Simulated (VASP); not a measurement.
# SnSe2 (R-3m) in VASP: further runs, part 2 of 2

VASP 6.6.1. Earlier steps stand in the parts before.

## (5) Single point, r2SCAN+rVV10

File POSCAR:

```
SnSe2
1.0
    1.9122916090      1.1040620752      6.3350940106
   -1.9122916090      1.1040620752      6.3350940106
    0.0000000000     -2.2081241505      6.3350940106
Sn Se
1 2
Direct
    0.0000000000      0.0000000000      0.0000000000
    0.2505568934      0.2505568934      0.2505568934
    0.7494431066      0.7494431066      0.7494431066
```

File INCAR.step1:

```
PREC = Accurate
ENCUT = 550
ISMEAR = 0
SIGMA = 0.01
LREAL = F
LASPH = T
NELM = 120
NBANDS = 20
GGA = PE
ALGO = Normal
EDIFF = 1E-5
LWAVE = T
LCHARG = F
GGA_COMPAT = F
```

File INCAR.step2:

```
PREC = Accurate
ENCUT = 550
EDIFF = 1E-6
ISMEAR = 0
SIGMA = 0.01
LREAL = F
LASPH = T
NELM = 120
ALGO = Normal
ISIF = 2
LWAVE = F
LCHARG = F
METAGGA = R2SCAN
LMIXTAU = T
LUSE_VDW = T
IVDW_NL = 2
BPARAM = 11.95
CPARAM = 0.0093
NBANDS = 20
ISTART = 1
GGA_COMPAT = F
```

File KPOINTS:

```
regular mesh
0
Gamma
  6 6 6
```

Potentials or basis: VASP PAW PBE potentials, release 64 (Sn_d, Se).

Command:

```sh
$ cat potpaw_PBE.64/Sn_d/POTCAR potpaw_PBE.64/Se/POTCAR > POTCAR
$ cp INCAR.step1 INCAR
$ mpirun -np 1 vasp_std > vasp.out
$ cp INCAR.step2 INCAR
$ mpirun -np 1 vasp_std > vasp.out
```

OUTCAR:

```text
PREC = Accurate
   ENCUT = 550
   EDIFF = 1E-6
   ISMEAR = 0
   LREAL = F
   LASPH = T
   NELM = 120
   ISIF = 2
   METAGGA = R2SCAN
   IVDW_NL = 2
   BPARAM = 11.95
   ISTART = 1

 ion  position               nearest neighbor table
   1  0.000  0.000  0.000-   3 2.71   3 2.71   2 2.71   2 2.71   3 2.71   2 2.71
   2  0.251  0.251  0.251-   1 2.71   1 2.71   1 2.71
   3  0.749  0.749  0.749-   1 2.71   1 2.71   1 2.71

  LATTYP: Found a trigonal (rhomboedric) cell.
 ALAT       =     6.7088917406
 COS(alpha) =     0.8375062480

  Lattice vectors:

 A1 = (   1.9122916090,   1.1040620752,   6.3350940106)
 A2 = (  -1.9122916090,   1.1040620752,   6.3350940106)
 A3 = (   0.0000000000,  -2.2081241505,   6.3350940106)

Analysis of symmetry for initial positions (statically):
=====================================================================
 Subroutine PRICEL returns:
 Original cell was already a primitive cell.

 Routine SETGRP: Setting up the symmetry group for a
 trigonal (rhombohedral) supercell.

 Subroutine GETGRP returns: Found 12 space group operations
 (whereof 12 operations were pure point group operations)
 out of a pool of 12 trial point group operations.

The static configuration has the point symmetry D_3d.

Analysis of symmetry for dynamics (positions and initial velocities):
=====================================================================
 Subroutine PRICEL returns:
 Original cell was already a primitive cell.

 Routine SETGRP: Setting up the symmetry group for a
 trigonal (rhombohedral) supercell.

 Subroutine GETGRP returns: Found 12 space group operations
 (whereof 12 operations were pure point group operations)
 out of a pool of 12 trial point group operations.

The dynamic configuration has the point symmetry D_3d.

 Subroutine INISYM returns: Found 12 space group operations
 (whereof 12 operations are pure point group operations),
 and found     1 'primitive' translations

----------------------------------------------------------------------------------------

                                     Primitive cell

  volume of cell :      80.2513

  direct lattice vectors                    reciprocal lattice vectors
     1.912291609  1.104062075  6.335094011     0.261466399  0.150957696  0.052616951
    -1.912291609  1.104062075  6.335094011    -0.261466399  0.150957696  0.052616951
     0.000000000 -2.208124151  6.335094011     0.000000000 -0.301915391  0.052616951

  length of vectors
     6.708891741  6.708891741  6.708891741     0.306466062  0.306466062  0.306466062

  position of ions in fractional coordinates (direct lattice)
     0.000000000  0.000000000  0.000000000
     0.250556893  0.250556893  0.250556893
     0.749443107  0.749443107  0.749443107

  ion indices of the primitive-cell ions
   primitive index   ion index
                 1           1
                 2           2
                 3           3

----------------------------------------------------------------------------------------

 KPOINTS: regular mesh

Automatic generation of k-mesh.
 Grid dimensions read from file:
 generate k-points for:    6    6    6

 Generating k-lattice:

  Cartesian coordinates                     Fractional coordinates (reciprocal lattice)
     0.043577733  0.025159616  0.008769492     0.166666667  0.000000000  0.000000000
    -0.043577733  0.025159616  0.008769492     0.000000000  0.166666667  0.000000000
     0.000000000 -0.050319232  0.008769492    -0.000000000 -0.000000000  0.166666667

  Length of vectors
     0.051077677  0.051077677  0.051077677

  Shift w.r.t. Gamma in fractional coordinates (k-lattice)
     0.000000000  0.000000000  0.000000000

 Subroutine IBZKPT returns following result:
 ===========================================

 Found     32 irreducible k-points:

 Following reciprocal coordinates:
            Coordinates               Weight
  0.000000  0.000000  0.000000      1.000000
  0.166667  0.000000  0.000000      6.000000
  0.333333  0.000000  0.000000      6.000000
  0.500000  0.000000  0.000000      3.000000
  0.166667  0.166667  0.000000      6.000000
  0.333333  0.166667  0.000000     12.000000
[... 16 lines left out ...]
  0.500000  0.500000  0.166667      6.000000
 -0.333333  0.500000  0.166667     12.000000
 [... further k-points ...]
   k-points           NKPTS =     32   k-points in BZ     NKDIM =     32   number of bands    NBANDS=     20
   number of dos      NEDOS =    301   number of ions     NIONS =      3
   total plane-waves  NPLWV = 157464
   dimension x,y,z NGX =    54 NGY =   54 NGZ =   54
   dimension x,y,z NGXF=   108 NGYF=  108 NGZF=  108
   ions per type =               1   2
   NGX,Y,Z   is equivalent  to a cutoff of  13.38, 13.38, 13.38 a.u.
   NGXF,Y,Z  is equivalent  to a cutoff of  26.76, 26.76, 26.76 a.u.
 SYSTEM =  unknown system
   PREC   = accura    normal or accurate (medium, high low for compatibility)
   ISTART =      1    job   : 0-new  1-cont  2-samecut
   ICHARG =      0    charge: 1-file 2-atom 10-const
   ISPIN  =      1    spin polarized calculation?
   LNONCOLLINEAR =      F non collinear calculations
   LSORBIT =      F    spin-orbit coupling
   LASPH  =      T    aspherical Exc in radial PAW
   ENCUT  =  550.0 eV  40.42 Ry    6.36 a.u.  12.83 12.83 12.83*2*pi/ulx,y,z
   NELM   =    120;   NELMIN=  2; NELMDL=  0     # of ELM steps
   EDIFF  = 0.1E-05   stopping-criterion for ELM
   LREAL  =      F    real-space projection
   EDIFFG = 0.1E-04   stopping-criterion for IOM
   NSW    =      0    number of steps for IOM
   IBRION =     -1    ionic relax: 0-MD 1-quasi-New 2-CG
   NFREE  =      0    steps in history (QN), initial steepest desc. (CG)
   ISIF   =      2    stress and relaxation
   ISYM   =      2    0-nonsym 1-usesym 2-fastsym
   POTIM  = 0.5000    time-step for ionic-motion
   TEBEG  =    0.0;   TEEND  =   0.0 temperature during run
   PSTRESS=    0.0 pullay stress
   NELECT =      26.0000    total number of electrons
   NUPDOWN=      -1.0000    fix difference up-down
   EMIN   =  10.00;   EMAX   =-10.00  energy-range for DOS
   EFERMI =   0.00;   METHOD = LEGACY
   ISMEAR =     0;   SIGMA  =   0.01  broadening in eV -4-tet -1-fermi 0-gaus
   EFERMI_NEDOS =   21; number of points for ismear=-14 and -15
   IALGO  =     38    algorithm
   IMIX   =      4    mixing-type and parameters
     AMIX     =   0.40;   BMIX     =  1.00
     AMIX_MAG =   1.60;   BMIX_MAG =  1.00
  volume/ion in A,a.u.               =      26.75       180.52
  Fermi-wavevector in a.u.,A,eV,Ry     =   1.124386  2.124781 17.201072  1.264243
  Thomas-Fermi vector in A             =   2.261057
   LORBIT       =      0    0 simple, 1 ext, 2 COOP (PROOUT), +10 PAW based schemes
   METAGGA = R2SCAN    functional components
   LHFCALC =     F    Hartree Fock is set to
   AEXX    =    0.0000 exact exchange contribution
   IVDW_NL    =     2    kernel type
   BPARAM     =11.9500
   IVDW    =     0    specifies the selected vdW correction
   LEPSILON=     F    determine dielectric tensor
   LRPA    =     F    only Hartree local field effects (RPA)
 non-spin polarized calculation
 Gauss-broadening in eV      SIGMA  =   0.01
  energy-cutoff  :      550.00
  volume of cell :       80.25
 maximum number of plane-waves:      2389
 NGX is ok and might be reduce to    54

 number of electron      25.9999999 magnetization

 Free energy of the ion-electron system (eV)
  ---------------------------------------------------
  ext. energy  EPLUGINS =         0.00000000
  ---------------------------------------------------
  free energy    TOTEN  =       -53.95080586 eV

  energy without entropy =      -53.95080586  energy(sigma->0) =      -53.95080586

 E-fermi :   3.5220     XC(G=0):  -9.8694

 val. band max:        3.4780395130   @ k =  -0.1667   0.1667   0.0000
 cond. band min:       4.0253122788   @ k =   0.5000   0.5000   0.0000
 fundamental gap:      0.5472727658
 Fermi energy:         3.5219639445

 k-point     1 :       0.0000    0.0000    0.0000
  band No.  band energies     occupation
      1     -18.4067      2.00000
      2     -18.4067      2.00000
      3     -18.3508      2.00000
      4     -18.3426      2.00000
      5     -18.3426      2.00000
      6     -10.7931      2.00000
[... 12 lines left out ...]
     19      12.5505      0.00000
[... 513 lines left out ...]
      4     -18.3298      2.00000
      5     -18.3166      2.00000
      6      -9.1500      2.00000
[... 12 lines left out ...]
     19      13.0744      0.00000
     20      14.6402      0.00000

 [... further k-points ...]

------------------------ aborting loop because EDIFF is reached ----------------------------------------

  FORCE on cell =-STRESS in cart. coord.  units (eV):
  Direction    XX          YY          ZZ          XY          YZ          ZX
  --------------------------------------------------------------------------------------
  -------------------------------------------------------------------------------------
  Total        0.1549663      0.1549663      0.0923548      0.0000000     -0.0000000      0.0000000
  in kB        3.0938271      3.0938271      1.8438181      0.0000000     -0.0000000      0.0000000
  external PRESSURE =       2.6771574 kB  Pullay stress =       0.0000000 kB

 VOLUME and BASIS-vectors are now :
 -----------------------------------------------------------------------------
  energy-cutoff  :      550.00
  volume of cell :       80.25
      direct lattice vectors                 reciprocal lattice vectors
     1.912291609  1.104062075  6.335094011     0.261466399  0.150957696  0.052616951
    -1.912291609  1.104062075  6.335094011    -0.261466399  0.150957696  0.052616951
     0.000000000 -2.208124151  6.335094011     0.000000000 -0.301915391  0.052616951

 POSITION                                       TOTAL-FORCE (eV/Angst)
 -----------------------------------------------------------------------------------
      0.00000      0.00000      0.00000         0.000000      0.000000     -0.000000
      0.00000     -0.00000      4.76190         0.000000      0.000000     -0.024744
      0.00000     -0.00000     14.24338         0.000000     -0.000000      0.024744
 -----------------------------------------------------------------------------------
    total drift:                                0.000000      0.000000      0.000000

  FREE ENERGIE OF THE ION-ELECTRON SYSTEM (eV)
  ---------------------------------------------------
  free  energy   TOTEN  =       -53.9508058641 eV

  energy  without entropy=      -53.9508058641  energy(sigma->0) =      -53.95080586
```

It took 14 min on 1 thread of Intel Xeon 8481C, shared host; peak memory 0.99 GiB.

What came out:

```yaml
Free_energy: -53.9508 eV
Pressure: 0.3 GPa
Largest_force: 0.025 eV/Å
Band_gap_on_the_k_mesh: 0.55 eV (least direct gap 0.79 eV)
```

Forces in eV/Å, atoms in the order of the input:
```
Sn   0.000  0.000  0.000
Se   0.000  0.000 -0.025
Se   0.000  0.000  0.025
```

Caveat: semilocal functionals underestimate gaps, and a narrow one can read as zero; the PAW data sets were made with another functional, which shifts forces and pressure a little; spin-orbit coupling is left out, which moves the levels of the heavy elements. A k mesh can miss the band edges.

## (6) Single point, PBE

File INCAR:

```
SYSTEM = SnSe2
PREC     = Accurate       ! precision mode
ENCUT    = 500            ! plane-wave cutoff, eV
EDIFF    = 1E-6           ! SCF threshold, eV
ISMEAR   = 0              ! smearing method
SIGMA    = 0.01           ! smearing width, eV
LREAL    = .False.        ! projectors in reciprocal space
LASPH    = .True.         ! aspherical terms in the spheres
NELM     = 120            ! most SCF steps
ALGO     = Normal         ! electronic algorithm
ISIF     = 2              ! what is computed and relaxed
LWAVE    = .False.        ! write WAVECAR
LCHARG   = .False.        ! write CHGCAR
GGA      = PE             ! functional
NBANDS   = 20             ! bands
GGA_COMPAT= .False.
```

File KPOINTS:

```
Automatic mesh
0
Gamma
  4 4 4
  0 0 0
```

POSCAR is that of step 5.

Potentials or basis: VASP PAW PBE potentials, release 64 (Sn_d, Se).

Command:

```sh
$ cat potpaw_PBE.64/Sn_d/POTCAR potpaw_PBE.64/Se/POTCAR > POTCAR
$ mpirun -np 1 vasp_std > vasp.out
```

It took 48 s on 1 thread of Intel Xeon 8481C, shared host; peak memory 0.33 GiB.

Results (log left out):

```
Free energy            : -11.7038 eV
Pressure               : 3.3 GPa
Largest force          : 0.212 eV/Å
Band gap on the k mesh : 0.41 eV (least direct gap 0.54 eV)
```

Forces on the atoms (eV/Å):
```
Sn   0.000  0.000  0.000
Se   0.000  0.000 -0.212
Se   0.000  0.000  0.212
```

Stress tensor (GPa, compression positive):
```
3.64 0.00 0.00
0.00 3.64 0.00
0.00 0.00 2.72
```

Levels at points of the mesh, in eV from the valence-band top:
```tsv
k point	band 11	band 12	band 13	band 14	band 15	band 16
(0.00, 0.00, 0.00)	-0.18	-0.18	-0.13	1.10	3.11	4.57
(0.50, 0.00, 0.00)	-2.22	-1.32	-0.52	1.22	4.02	6.18
(0.50, 0.50, 0.00)	-2.11	-0.19	-0.13	0.41	3.81	5.14
(0.50, 0.50, 0.50)	-0.58	-0.05	-0.05	2.49	3.11	4.64
```

Caveat: the k points lie up to 0.48 Å⁻¹ apart; semilocal functionals underestimate gaps, and a narrow one can read as zero; spin-orbit coupling is left out, which moves the levels of the heavy elements. A k mesh can miss the band edges.

## (7) The runs side by side

| level | potentials or basis | k mesh | cutoff (eV) | smearing | gap on the mesh (eV) | pressure (GPa) | largest force (eV/Å) |
| --- | --- | --- | --- | --- | --- | --- | --- |
| LDA | VASP PAW LDA potentials, release 64 (Sn_d, Se) | 4 × 4 × 4 | 500 | gaussian 0.01 eV | 0.25 | -1.0 | 0.09 |
| LDA | VASP PAW LDA potentials, release 64 (Sn_d, Se) | 6 × 6 × 6 | 500 | gaussian 0.01 eV | 0.15 | -1.3 | 0.05 |
| r2SCAN | VASP PAW PBE potentials, release 64 (Sn_d, Se) | 6 × 6 × 6 | 550 | methfessel-paxton 0.0809 eV | 0.58 | 1.0 | 0.02 |
| r2SCAN+rVV10 | VASP PAW PBE potentials, release 64 (Sn_d, Se) | 6 × 6 × 6 | 550 | gaussian 0.01 eV | 0.55 | 0.3 | 0.02 |
| PBE | VASP PAW PBE potentials, release 64 (Sn_d, Se) | 4 × 4 × 4 | 500 | gaussian 0.01 eV | 0.41 | 3.3 | 0.21 |

Alike in all rows: task single point; no spin polarisation; cell as given.

Caveats: some runs use coarse meshes; semilocal functionals underestimate gaps, and a narrow one can read as zero; spin-orbit coupling is left out, which moves the levels of the heavy elements; the PAW data sets were made with another functional, which shifts forces and pressure a little (at least some runs).

Absolute energies hang on the potentials; compare differences alone.
